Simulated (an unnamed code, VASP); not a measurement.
## InSb in VASP and in the unnamed code

```xyz
2
Lattice="0.0000 3.3174 3.3174 3.3174 0.0000 3.3174 3.3174 3.3174 0.0000" Properties=species:S:1:pos:R:3 pbc="T T T"
In    0.0000    0.0000    0.0000
Sb    1.6587    1.6587    1.6587
```

Alike in both runs: functional PBE; k mesh 12 × 12 × 12; occupations gaussian, width 0.1 eV; no spin polarisation.

The unnamed code relaxed the structure, and its values are those at the end. VASP's run is a single point on that final structure, the one shown.

```csv
,VASP,unnamed code
version,VASP 6.6.1,unnamed code
potentials or method,"VASP PAW PBE potentials, release 64 (In_d, Sb)","scalar-relativistic, plane waves, PAW"
plane-wave cutoff (eV),520,420
valence electrons in the cell,18,28
```

```tsv
	VASP	unnamed code	unnamed code less VASP
gap on the k mesh at the Fermi level (eV)	none	none	-
pressure (GPa)	0.0	0.0	+0.03
```

A gap of «none» marks a metal or a gap that the smearing closes. With one functional, cell and mesh, what is left measures potentials, basis and numerics. VASP's potentials hold 18 valence electrons a cell and the unnamed code's 28, so a difference there can come from the potentials and not from the codes.

Neither program's run includes spin-orbit coupling.

Run times:

|  | VASP | unnamed code |
| --- | --- | --- |
| wall time | not given | 105 s |
| run on | 1 core | 1 thread |
| processor | Intel Xeon 6975P-C (Granite Rapids) | AMD EPYC (Zen 3) |
| launch command | `mpirun -np 1 vasp_std > vasp.out` | `dft run input.yaml --threads 1 --pin off --max-ram 2560MiB --backend cpu --events-out ev --progress --plain --runs-dir out` |

Each time is that of a single run on a shared host, so it is rough. The unnamed code's time covers its whole relaxation, of 5 steps. The unnamed code was a development build. These times show the scale of the cost.
